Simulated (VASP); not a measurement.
Wanted: the native input for a VASP 6.6.1 run.

| Property | Result |
| --- | --- |
| Task | single point |
| Functional | PBEsol |
| Potentials or basis | VASP PAW PBE potentials, release 64 (S, Mo_sv, Se) |
| Cutoff | 520 eV |
| k mesh | 12 × 12 × 1 |
| Occupations | gaussian, width 0.04 eV |
| Spin | non-collinear spin, zero start, spin-orbit coupling |
| Starting moments | [[0.0, 0.0, 0.0], [0.0, 0.0, 0.0], [0.0, 0.0, 0.0]] μB |
| Dipole correction | yes |
| Further INCAR settings | ALGO = Normal; EDIFF = 1e-07; NBANDS = 39 |

The structure of MoSeS (m.bso) lies in POSCAR:

```
MoSeS
1.0
    3.2176710955      0.0000000000      0.0000000000
   -1.6088355478      2.7865849097      0.0000000000
    0.0000000000      0.0000000000     24.7600000000
S Mo Se
1 1 1
Direct
    0.3333333333      0.6666666667      0.5616743389
    0.6666666667      0.3333333333      0.6229610194
    0.3333333333      0.6666666667      0.6911424796
```

These files were run (other wordings do the same):

INCAR

```
PREC     = Accurate       # precision mode
ENCUT    = 520            # plane-wave cutoff, eV
EDIFF    = 1E-7           # SCF threshold, eV
ISMEAR   = 0              # smearing method
SIGMA    = 0.04           # smearing width, eV
LREAL    = False          # projectors in reciprocal space
LASPH    = True           # aspherical terms in the spheres
NELM     = 150            # most SCF steps
ALGO     = Normal         # electronic algorithm
ISIF     = 2              # what is computed and relaxed
LWAVE    = False          # write WAVECAR
LCHARG   = True           # write CHGCAR
LNONCOLLINEAR= True           # non-collinear magnetism
MAGMOM   = 0 0 0 0 0 0 0 0 0 # initial moments
LORBIT   = 11             # projections on sites
LSORBIT  = True           # spin-orbit coupling
GGA_COMPAT= False        
LORBMOM  = True         
LMAXMIX  = 4              # l up to which the mixer works
LDIPOL   = True         
IDIPOL   = 3            
DIPOL    = 0.5 0.5 0.625
GGA      = PS             # functional
LVHAR    = True         
LVACPOTAV= True         
NBANDS   = 39             # bands
```

KPOINTS

```
regular mesh
0
Gamma
  12 12 1
```

Potentials or basis: VASP PAW PBE potentials, release 64 (S, Mo_sv, Se).

Command:

```bash
$ cat potpaw_PBE.64/S/POTCAR potpaw_PBE.64/Mo_sv/POTCAR potpaw_PBE.64/Se/POTCAR > POTCAR
$ mpirun -np 1 vasp_ncl > vasp.out
```

Results of the run:

```
Largest force                                         : 0.117 eV/Å
Net moment                                            : 0.00 μB per cell
Valence electrons inside the program's atomic spheres : S 3.68; Mo 12.48; Se 3.88
```

Caveat: the PAW data sets were made with another functional, which shifts forces and pressure a little.

Wall time 14 min on 1 thread of Intel(R) Xeon(R) Platinum 8375C CPU @ 2.90GHz (Ice Lake), with other jobs on the host, peak memory 1 GiB.
